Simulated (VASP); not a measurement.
Ge: single point with LDA

The system is Ge.

```
Ge
1.0
     0.00000    2.83786    2.83786
     2.83786    0.00000    2.83786
     2.83786    2.83786    0.00000
Ge
2
Direct
  0.00000 0.00000 0.00000
  0.25000 0.25000 0.25000
```

```yaml
Program: VASP 6.6.1
Task: single point
Functional: LDA
Potentials_or_basis: VASP PAW LDA potentials, release 64 (Ge_d)
Cutoff: 500 eV
k_mesh: 12 × 12 × 12
Occupations: gaussian, width 0.1 eV
Spin: no spin polarisation
Dipole_correction: no
Further_INCAR_settings: ALGO = Normal; EDIFF = 1e-06; NBANDS = 21
```

| Quantity | Value |
| --- | --- |
| Pressure | -1.8 GPa |
| Band gap on the k mesh | zero (filled and empty bands touch) |

Levels at points of the mesh, in eV from the Fermi level:
| k point | band 11 | band 12 | band 13 | band 14 | band 15 | band 16 | band 17 | band 18 |
| --- | --- | --- | --- | --- | --- | --- | --- | --- |
| (0.00, 0.00, 0.00) | -12.71 | -0.21 | 0.02 | 0.02 | 0.02 | 2.54 | 2.54 | 2.54 |
| (0.50, 0.00, 0.00) | -10.65 | -7.57 | -1.37 | -1.37 | 0.05 | 3.73 | 3.73 | 6.98 |
| (0.50, 0.50, 0.00) | -8.87 | -8.87 | -3.02 | -3.02 | 0.69 | 0.69 | 9.35 | 9.35 |

Run time: 50 s on 1 thread of Intel Xeon 8481C, on a shared host, peak memory 0.18 GiB.

Caveat: semilocal functionals underestimate gaps, and a narrow one can read as zero.
